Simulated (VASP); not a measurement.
# NbIn4P3 in VASP: notebook

The runs below take NbIn4P3 through single point, with PBE.

Everything below comes from runs of VASP 6.6.1. Logs are shortened: lines on timing, memory, paths and dates and some standing lists are left out, and cuts for length are marked.

### 1 The cell of the first run

It takes space group R-3m (No. 166, trigonal). Conventional cell: a = 3.842 Å, b = 3.842 Å, c = 41.585 Å, α = 90.00°, β = 90.00°, γ = 120.00°. Nb (site symmetry -3m) has 6 P at 2.61 Å and 2 In at 3.10 Å within 3.4 Å. Within 3.6 Å of In (site symmetry 3m) lie 3 P at 2.71 Å and 3 In at 3.17 Å. In (site symmetry 3m) has 3 P at 2.82 Å and 1 Nb at 3.10 Å and 9 In at 3.17 to 3.84 Å within 3.9 Å. P (site symmetry 3m) has 3 Nb at 2.61 Å and 3 In at 2.82 Å and 3 P at 3.52 Å within 3.6 Å. Within 3.6 Å of P (site symmetry -3m) lie 6 In at 2.71 Å.

### 2 Single point, PBE

INCAR

```
  PREC = Accurate
  ENCUT = 520
  EDIFF = 1E-7
  ISMEAR = 0
  SIGMA = 0.1
  LREAL = False
  LASPH = True
  NELM = 80
  ALGO = Normal
  ISIF = 2
  LWAVE = False
  LCHARG = True
  GGA = PE
  LELF = True
  LVHAR = True
  NBANDS = 50
```

KPOINTS

```
regular mesh
0
Gamma
  6 6 6
```

POSCAR

```
NbIn4P3
1.0
    1.9207712795      1.1089578153     13.8617766414
   -1.9207712795      1.1089578153     13.8617766414
    0.0000000000     -2.2179156305     13.8617766414
Nb In P
1 4 3
Direct
    0.0000000000      0.0000000000      0.0000000000
    0.2041747198      0.2041747198      0.2041747198
    0.7958252802      0.7958252802      0.7958252802
    0.9253349948      0.9253349948      0.9253349948
    0.0746650052      0.0746650052      0.0746650052
    0.6337271993      0.6337271993      0.6337271993
    0.3662728007      0.3662728007      0.3662728007
    0.5000000000      0.5000000000      0.5000000000
```

Potentials or basis: VASP PAW PBE potentials, release 64 (Nb_sv, In_d, P).

Started as:

```bash
> cat potpaw_PBE.64/Nb_sv/POTCAR potpaw_PBE.64/In_d/POTCAR potpaw_PBE.64/P/POTCAR > POTCAR
> mpirun -np 1 vasp_std > vasp.out
```

OUTCAR:

```text
PREC = Accurate
   ENCUT = 520
   EDIFF = 1E-7
   ISMEAR = 0
   LREAL = False
   LASPH = True
   NELM = 80
   ISIF = 2
   GGA = PE

 ion  position               nearest neighbor table
   1  0.000  0.000  0.000-   6 2.61   7 2.61   6 2.61   6 2.61   7 2.61   7 2.61   5 3.10   4 3.10

   2  0.204  0.204  0.204-   8 2.71   8 2.71   8 2.71   4 3.17   4 3.17   4 3.17   3 3.83   3 3.83
                             3 3.83
   3  0.796  0.796  0.796-   8 2.71   8 2.71   8 2.71   5 3.17   5 3.17   5 3.17   2 3.83   2 3.83
                             2 3.83
   4  0.925  0.925  0.925-   6 2.82   6 2.82   6 2.82   1 3.10   2 3.17   2 3.17   2 3.17
   5  0.075  0.075  0.075-   7 2.82   7 2.82   7 2.82   1 3.10   3 3.17   3 3.17   3 3.17
   6  0.634  0.634  0.634-   1 2.61   1 2.61   1 2.61   4 2.82   4 2.82   4 2.82
   7  0.366  0.366  0.366-   1 2.61   1 2.61   1 2.61   5 2.82   5 2.82   5 2.82
   8  0.500  0.500  0.500-   2 2.71   3 2.71   2 2.71   2 2.71   3 2.71   3 2.71

  LATTYP: Found a trigonal (rhomboedric) cell.
 ALAT       =    14.0380910882
 COS(alpha) =     0.9625574697

  Lattice vectors:

 A1 = (   1.9207712795,   1.1089578153,  13.8617766414)
 A2 = (  -1.9207712795,   1.1089578153,  13.8617766414)
 A3 = (   0.0000000000,  -2.2179156305,  13.8617766414)

Analysis of symmetry for initial positions (statically):
=====================================================================
 Subroutine PRICEL returns:
 Original cell was already a primitive cell.

 Routine SETGRP: Setting up the symmetry group for a
 trigonal (rhombohedral) supercell.

 Subroutine GETGRP returns: Found 12 space group operations
 (whereof 12 operations were pure point group operations)
 out of a pool of 12 trial point group operations.

The static configuration has the point symmetry D_3d.

Analysis of symmetry for dynamics (positions and initial velocities):
=====================================================================
 Subroutine PRICEL returns:
 Original cell was already a primitive cell.

 Routine SETGRP: Setting up the symmetry group for a
 trigonal (rhombohedral) supercell.

 Subroutine GETGRP returns: Found 12 space group operations
 (whereof 12 operations were pure point group operations)
 out of a pool of 12 trial point group operations.

The dynamic configuration has the point symmetry D_3d.

 Subroutine INISYM returns: Found 12 space group operations
 (whereof 12 operations are pure point group operations),
 and found     1 'primitive' translations

----------------------------------------------------------------------------------------

                                     Primitive cell

  volume of cell :     177.1580

  direct lattice vectors                    reciprocal lattice vectors
     1.920771280  1.108957815 13.861776641     0.260312097  0.150291259  0.024046942
    -1.920771280  1.108957815 13.861776641    -0.260312097  0.150291259  0.024046942
     0.000000000 -2.217915630 13.861776641     0.000000000 -0.300582519  0.024046942

  length of vectors
    14.038091088 14.038091088 14.038091088     0.301542876  0.301542876  0.301542876

  position of ions in fractional coordinates (direct lattice)
     0.000000000  0.000000000  0.000000000
     0.204174720  0.204174720  0.204174720
     0.795825280  0.795825280  0.795825280
     0.925334995  0.925334995  0.925334995
     0.074665005  0.074665005  0.074665005
     0.633727199  0.633727199  0.633727199
     0.366272801  0.366272801  0.366272801
     0.500000000  0.500000000  0.500000000

  ion indices of the primitive-cell ions
   primitive index   ion index
                 1           1
                 2           2
                 3           3
                 4           4
                 5           5
                 6           6
                 7           7
                 8           8

----------------------------------------------------------------------------------------

 KPOINTS: regular mesh

Automatic generation of k-mesh.
 Grid dimensions read from file:
 generate k-points for:    6    6    6

 Generating k-lattice:

  Cartesian coordinates                     Fractional coordinates (reciprocal lattice)
     0.043385350  0.025048543  0.004007824     0.166666667  0.000000000  0.000000000
    -0.043385350  0.025048543  0.004007824     0.000000000  0.166666667  0.000000000
     0.000000000 -0.050097086  0.004007824    -0.000000000 -0.000000000  0.166666667

  Length of vectors
     0.050257146  0.050257146  0.050257146

  Shift w.r.t. Gamma in fractional coordinates (k-lattice)
     0.000000000  0.000000000  0.000000000

 Subroutine IBZKPT returns following result:
 ===========================================

 Found     32 irreducible k-points:

 Following reciprocal coordinates:
            Coordinates               Weight
  0.000000  0.000000  0.000000      1.000000
  0.166667  0.000000  0.000000      6.000000
  0.333333  0.000000  0.000000      6.000000
  0.500000  0.000000  0.000000      3.000000
  0.166667  0.166667  0.000000      6.000000
  0.333333  0.166667  0.000000     12.000000
[... 16 lines left out ...]
  0.500000  0.500000  0.166667      6.000000
 -0.333333  0.500000  0.166667     12.000000
 [... further k-points ...]
   k-points           NKPTS =     32   k-points in BZ     NKDIM =     32   number of bands    NBANDS=     50
   number of dos      NEDOS =    301   number of ions     NIONS =      8
   total plane-waves  NPLWV = ******
   dimension x,y,z NGX =   108 NGY =  108 NGZ =  108
   dimension x,y,z NGXF=   216 NGYF=  216 NGZF=  216
   ions per type =               1   4   3
   NGX,Y,Z   is equivalent  to a cutoff of  12.79, 12.79, 12.79 a.u.
   NGXF,Y,Z  is equivalent  to a cutoff of  25.58, 25.58, 25.58 a.u.
 SYSTEM =  unknown system
   PREC   = accura    normal or accurate (medium, high low for compatibility)
   ISTART =      0    job   : 0-new  1-cont  2-samecut
   ICHARG =      2    charge: 1-file 2-atom 10-const
   ISPIN  =      1    spin polarized calculation?
   LNONCOLLINEAR =      F non collinear calculations
   LSORBIT =      F    spin-orbit coupling
   LASPH  =      T    aspherical Exc in radial PAW
   ENCUT  =  520.0 eV  38.22 Ry    6.18 a.u.  26.10 26.10 26.10*2*pi/ulx,y,z
   NELM   =     80;   NELMIN=  2; NELMDL= -5     # of ELM steps
   EDIFF  = 0.1E-06   stopping-criterion for ELM
   LREAL  =      F    real-space projection
   EDIFFG = 0.1E-05   stopping-criterion for IOM
   NSW    =      0    number of steps for IOM
   IBRION =     -1    ionic relax: 0-MD 1-quasi-New 2-CG
   NFREE  =      0    steps in history (QN), initial steepest desc. (CG)
   ISIF   =      2    stress and relaxation
   ISYM   =      2    0-nonsym 1-usesym 2-fastsym
   POTIM  = 0.5000    time-step for ionic-motion
   TEBEG  =    0.0;   TEEND  =   0.0 temperature during run
   PSTRESS=    0.0 pullay stress
   NELECT =      80.0000    total number of electrons
   NUPDOWN=      -1.0000    fix difference up-down
   EMIN   =  10.00;   EMAX   =-10.00  energy-range for DOS
   EFERMI =   0.00;   METHOD = LEGACY
   ISMEAR =     0;   SIGMA  =   0.10  broadening in eV -4-tet -1-fermi 0-gaus
   EFERMI_NEDOS =   21; number of points for ismear=-14 and -15
   IALGO  =     38    algorithm
   IMIX   =      4    mixing-type and parameters
     AMIX     =   0.40;   BMIX     =  1.00
     AMIX_MAG =   1.60;   BMIX_MAG =  1.00
  volume/ion in A,a.u.               =      22.14       149.44
  Fermi-wavevector in a.u.,A,eV,Ry     =   1.255985  2.373468 21.463177  1.577499
  Thomas-Fermi vector in A             =   2.389715
   LORBIT       =      0    0 simple, 1 ext, 2 COOP (PROOUT), +10 PAW based schemes
   GGA     = PE    functional components
   LHFCALC =     F    Hartree Fock is set to
   AEXX    =    0.0000 exact exchange contribution
   IVDW    =     0    specifies the selected vdW correction
   LEPSILON=     F    determine dielectric tensor
   LRPA    =     F    only Hartree local field effects (RPA)
 non-spin polarized calculation
 Gauss-broadening in eV      SIGMA  =   0.10
  energy-cutoff  :      520.00
  volume of cell :      177.16
 maximum number of plane-waves:      4802
 NGX is ok and might be reduce to   108

 number of electron      80.0000009 magnetization

 Free energy of the ion-electron system (eV)
  ---------------------------------------------------
  ext. energy  EPLUGINS =         0.00000000
  ---------------------------------------------------
  free energy    TOTEN  =       -37.73380929 eV

  energy without entropy =      -37.71732938  energy(sigma->0) =      -37.72556934

 E-fermi :   7.6430     XC(G=0): -10.4010

 val. band max:        7.6292504677   @ k =  -0.3333   0.3333   0.1667
 cond. band min:       7.6468263558   @ k =   0.5000   0.1667  -0.0000
 fundamental gap:      0.0175758880
 Fermi energy:         7.6430159798

 k-point     1 :       0.0000    0.0000    0.0000
  band No.  band energies     occupation
      1     -47.8440      2.00000
      2     -23.8959      2.00000
      3     -23.8959      2.00000
      4     -23.8662      2.00000
      5      -7.1050      2.00000
      6      -7.1050      2.00000
[... 42 lines left out ...]
     49      11.6147      0.00000
     50      12.4558      0.00000

 k-point     2 :       0.1667    0.0000    0.0000
  band No.  band energies     occupation
      1     -47.8427      2.00000
      2     -23.9186      2.00000
      3     -23.9012      2.00000
      4     -23.8622      2.00000
      5      -7.1456      2.00000
      6      -7.0970      2.00000
[... 42 lines left out ...]
     49      11.9238      0.00000
     50      12.2810      0.00000

 k-point     3 :       0.3333    0.0000    0.0000
  band No.  band energies     occupation
      1     -47.8402      2.00000
      2     -23.9636      2.00000
      3     -23.9118      2.00000
      4     -23.8543      2.00000
      5      -7.2078      2.00000
      6      -7.1127      2.00000
[... 1102 lines left out ...]
     49      11.3169      0.00000
     50      11.8362      0.00000

 k-point    24 :      -0.3333    0.5000    0.1667
  band No.  band energies     occupation
      1     -47.8389      2.00000
      2     -23.9743      2.00000
      3     -23.9288      2.00000
      4     -23.8504      2.00000
      5      -7.2355      2.00000
      6      -7.1109      2.00000
[... 42 lines left out ...]
     49      11.1685      0.00000
     50      11.8081      0.00000

 [... further k-points ...]

------------------------ aborting loop because EDIFF is reached ----------------------------------------

  FORCE on cell =-STRESS in cart. coord.  units (eV):
  Direction    XX          YY          ZZ          XY          YZ          ZX
  --------------------------------------------------------------------------------------
  -------------------------------------------------------------------------------------
  Total       -0.1180969     -0.1180969     -0.4183499      0.0000000     -0.0000000      0.0000000
  in kB       -1.0680415     -1.0680415     -3.7834620      0.0000000     -0.0000000      0.0000000
  external PRESSURE =      -1.9731817 kB  Pullay stress =       0.0000000 kB

 VOLUME and BASIS-vectors are now :
 -----------------------------------------------------------------------------
  energy-cutoff  :      520.00
  volume of cell :      177.16
      direct lattice vectors                 reciprocal lattice vectors
     1.920771280  1.108957815 13.861776641     0.260312097  0.150291259  0.024046942
    -1.920771280  1.108957815 13.861776641    -0.260312097  0.150291259  0.024046942
     0.000000000 -2.217915630 13.861776641     0.000000000 -0.300582519  0.024046942

 POSITION                                       TOTAL-FORCE (eV/Angst)
 -----------------------------------------------------------------------------------
      0.00000      0.00000      0.00000         0.000000      0.000000     -0.000000
      0.00000      0.00000      8.49067         0.000000      0.000000      0.000336
      0.00000      0.00000     33.09466         0.000000     -0.000000     -0.000336
      0.00000      0.00000     38.48036         0.000000      0.000000      0.031593
      0.00000      0.00000      3.10497         0.000000     -0.000000     -0.031593
      0.00000      0.00000     26.35375         0.000000      0.000000      0.038577
      0.00000      0.00000     15.23158         0.000000     -0.000000     -0.038577
      0.00000      0.00000     20.79266        -0.000000      0.000000     -0.000000
 -----------------------------------------------------------------------------------
    total drift:                                0.000000     -0.000000      0.000000

  FREE ENERGIE OF THE ION-ELECTRON SYSTEM (eV)
  ---------------------------------------------------
  free  energy   TOTEN  =       -37.7338092928 eV

  energy  without entropy=      -37.7173293839  energy(sigma->0) =      -37.72556934
```

Run time: 74 min. Hardware: 1 thread of Intel Xeon 6975P-C (Granite Rapids), shared host; peak memory 2.1 GiB.

What came out:

| Property | Result |
| --- | --- |
| Free energy | -37.7338 eV |
| Pressure | -0.2 GPa |
| Largest force | 0.039 eV/Å |
| Band gap on the k mesh | zero (bands 40 and 41 overlap by 0.92 eV) |

Forces in eV/Å, atoms in the order of the input:
```
Nb   0.000  0.000  0.000
In   0.000  0.000  0.000
In   0.000  0.000  0.000
In   0.000  0.000  0.032
In   0.000  0.000 -0.032
P    0.000  0.000  0.039
P    0.000  0.000 -0.039
P    0.000  0.000  0.000
```

Caveat: spin-orbit coupling is left out, which moves the levels of the heavy elements.

### 3 Single point, PBE

INCAR

```
PREC = Accurate ; ENCUT = 520
EDIFF = 1E-6 ; ISMEAR = 0
SIGMA = 0.2 ; LREAL = F
LASPH = T ; NELM = 60
ALGO = Normal ; ISIF = 2
LWAVE = F ; LCHARG = F
GGA = PE ; NBANDS = 50
```

KPOINTS

```
Automatic mesh
0
Gamma
  6 6 2
```

POSCAR

```
NbIn4P3
1.0
    3.8272677161     -0.0095608544     -0.3334777587
   -1.9197334473      3.3270756435     -0.0063142588
   -0.7038700267     -0.3799120401     14.0145605429
Nb In P
1 4 3
Direct
    1.0000243529     -0.1874709097      0.0000225705
    0.4084961647      1.0167478293      0.6125520770
    0.5914885598      0.6082615337      0.3874434463
   -0.1492170576     -0.2621707865      0.7760329022
    1.1492104700      0.8871226523      0.2239632694
    0.2679765872      0.4464723683      0.9012095156
    0.7320391128      0.1785494771      0.0987836594
   -0.0000181899      1.3124878353      0.4999925598
```

Potentials or basis: VASP PAW PBE potentials, release 64 (Nb_sv, In_d, P).

Started as:

```bash
> cat potpaw_PBE.64/Nb_sv/POTCAR potpaw_PBE.64/In_d/POTCAR potpaw_PBE.64/P/POTCAR > POTCAR
> mpirun -np 1 vasp_std > vasp.out
```

Run time: 4.9 min. Hardware: 1 thread of Intel Xeon 6975P-C (Granite Rapids), shared host; peak memory 0.48 GiB.

It converged, with:

```yaml
Free_energy: -37.7519 eV
Pressure: -0.1 GPa
Largest_force: 0.021 eV/Å
Band_gap_on_the_k_mesh: zero (bands 40 and 41 overlap by 0.91 eV)
```

Forces in eV/Å, atoms in the order of the input:
```
Nb   0.000  0.000 -0.002
In   0.000  0.000  0.001
In   0.000  0.000 -0.002
In   0.000  0.000  0.006
In   0.000  0.000 -0.005
P    0.001  0.001  0.021
P   -0.001 -0.001 -0.021
P    0.000  0.000  0.000
```

Levels at points of the mesh, in eV from the Fermi level:
```tsv
k point	band 36	band 37	band 38	band 39	band 40	band 41	band 42	band 43	band 44	band 45
(0.00, 0.00, 0.00)	-0.47	-0.33	-0.33	-0.27	-0.27	0.06	1.00	2.90	3.26	3.52
(0.50, 0.00, 0.00)	-2.00	-1.81	-1.72	-1.62	-1.18	-0.04	0.63	0.95	1.20	2.02
(0.00, 0.50, 0.00)	-2.57	-1.91	-1.82	-1.59	-0.88	0.20	0.90	0.96	1.23	1.43
(0.50, 0.50, 0.00)	-2.57	-1.91	-1.82	-1.59	-0.88	0.20	0.90	0.96	1.23	1.43
(0.00, 0.00, 0.50)	-0.47	-0.33	-0.33	-0.27	-0.27	0.71	1.47	2.48	3.23	3.55
(0.50, 0.00, 0.50)	-2.57	-1.91	-1.82	-1.59	-0.88	0.19	0.91	0.96	1.22	1.43
(0.00, 0.50, 0.50)	-2.00	-1.82	-1.72	-1.62	-1.17	-0.04	0.63	0.95	1.20	2.02
(0.50, 0.50, 0.50)	-2.00	-1.82	-1.73	-1.62	-1.17	-0.04	0.63	0.95	1.20	2.02
```

Caveat: spin-orbit coupling is left out, which moves the levels of the heavy elements.

The gap in the log of VASP goes by the Fermi energy; the results here count the filled bands.